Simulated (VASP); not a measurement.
Input of a VASP 6.6.1 run:

INCAR

```
SYSTEM = La3Zn
ALGO = Normal ; EDIFF = 1E-7
EDIFFG = -0.01 ; ENCUT = 600
GGA = CA ; IBRION = 2
ISIF = 3 ; ISMEAR = -1
LASPH = .TRUE. ; LCHARG = .FALSE.
LREAL = .FALSE. ; LWAVE = .FALSE.
NELM = 60 ; NSW = 80
PREC = Accurate ; SIGMA = 0.1
```

KPOINTS

```
k-points
0
G
  5 5 5
  0 0 0
```

The input POSCAR:

```
La3Zn
1.0
    4.9636600000      0.0000000000      0.0000000000
    0.0000000000      4.9636600000      0.0000000000
    0.0000000000      0.0000000000      4.9636600000
La Zn
3 1
Direct
    0.0000000000      0.5000000000      0.5000000000
    0.5000000000      0.0000000000      0.5000000000
    0.5000000000      0.5000000000      0.0000000000
    0.0000000000      0.0000000000      0.0000000000
```

Potentials or basis: VASP PAW LDA potentials, release 64 (La, Zn).

Launch:

```bash
$ cat potpaw_LDA.64/La/POTCAR potpaw_LDA.64/Zn/POTCAR > POTCAR
$ mpirun -np 1 vasp_std > vasp.out
```

(1) Predict the band gap on the k mesh.

(2) Predict the relaxed volume.

(3) What does it give for the relaxed cell?

(4) What does it give for the space group after relaxing (to 0.1 Å)?

Answers

(1) zero (an odd number of electrons rules out a gap without spin polarisation).

(2) 27.35 Å³/atom.

(3) a = 4.783 Å, b = 4.783 Å, c = 4.783 Å, α = 90.00°, β = 90.00°, γ = 90.00°.

(4) Pm-3m (No. 221).

Caveat: spin-orbit coupling is left out, which moves the levels of the heavy elements.

Run time: the LDA cell relaxation behind this (4 atoms in its input) needed 50 s on one MPI rank of Intel Xeon 8481C. The host was shared, so the time is rough.
